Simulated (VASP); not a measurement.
# SrSc3Zn: single point with PBE

The system is SrSc3Zn.

```xyz
5
Lattice="5.1938 0.0000 0.0000 0.0000 5.1938 0.0000 0.0000 0.0000 5.1938" Properties=species:S:1:pos:R:3 pbc="T T T"
Sr    0.0000    0.0000    0.0000
Sc    2.5969    0.0000    0.0000
Sc    0.0000    2.5969    0.0000
Sc    0.0000    0.0000    2.5969
Zn    2.5969    2.5969    2.5969
```

The cell was generated, and may not be a known phase.

| Property | Result |
| --- | --- |
| Program | VASP 6.6.1 |
| Task | single point |
| Functional | PBE |
| Potentials or basis | VASP PAW PBE potentials, release 64 (Sr_sv, Sc_sv, Zn) |
| Cutoff | 500 eV |
| k mesh | 4 × 4 × 4 |
| Occupations | gaussian, width 0.1 eV |
| Spin | no spin polarisation |

```json
{
 "Pressure": "0.5 GPa",
 "Band gap on the k mesh": "zero (an odd number of electrons rules out a gap without spin polarisation)"
}
```

Levels at points of the mesh, in eV from the Fermi level:
```tsv
k point	band 24	band 25	band 26	band 27	band 28	band 29	band 30	band 31	band 32	band 33
(0.00, 0.00, 0.00)	-1.56	-1.56	-0.82	-0.82	-0.42	0.14	0.14	0.97	0.97	0.97
(0.50, 0.00, 0.00)	-1.45	-1.18	-1.18	-0.47	0.13	0.55	0.76	0.80	0.80	1.31
(0.50, 0.50, 0.00)	-1.66	-1.07	-0.73	-0.73	0.01	0.50	0.54	0.62	0.62	1.42
(0.50, 0.50, 0.50)	-1.02	-1.02	-0.54	-0.54	-0.54	0.80	0.80	0.80	1.35	2.02
```

Run time: 79 s on 1 thread of Intel Xeon 8481C, on a shared host, peak memory 0.26 GiB.
